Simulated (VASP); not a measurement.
Runs of VASP 6.6.1 on P. The structure is that of space group R-3m (No. 166), or close to it. The cells are those of the table. 

```csv
cell,gap on the mesh (eV),pressure (GPa),largest force (eV/Å)
"a = 3.801 Å, angles 55.4°, 2 atoms",none,-7.0,0.66
"a = 3.647 Å, angles 55.4°, 2 atoms",none,(a),0.07
"a = 3.741 Å, angles 55.4°, 2 atoms",none,-3.3,0.39
"a = 3.771 Å, angles 55.4°, 2 atoms",none,-5.2,0.53
```

Alike in all rows: task single point; level r2SCAN+D4; potentials or basis VASP PAW PBE potentials, release 64 (P); no spin polarisation; k mesh 6 × 6 × 6; cutoff (eV) 550; smearing fermi-dirac 0.05 eV.

Question: Fill in the values left out.

Answer: (a) 3.5.

Caveats: some runs use coarse meshes; the PAW data sets were made with another functional, which shifts forces and pressure a little; the cell stands under tension (at least some runs).

A gap of «none» marks levels without a gap at the run's occupations.

Run times: 4 timed runs behind this (r2SCAN+D4 single point; inputs of 2 atoms) took 40 to 98 s of wall time each, on one MPI rank of Intel Xeon (Emerald Rapids) or Intel Xeon 8481C. Launch command: `mpirun -np 1 vasp_std > vasp.out`. The hosts were shared with other jobs, which can slow a run.
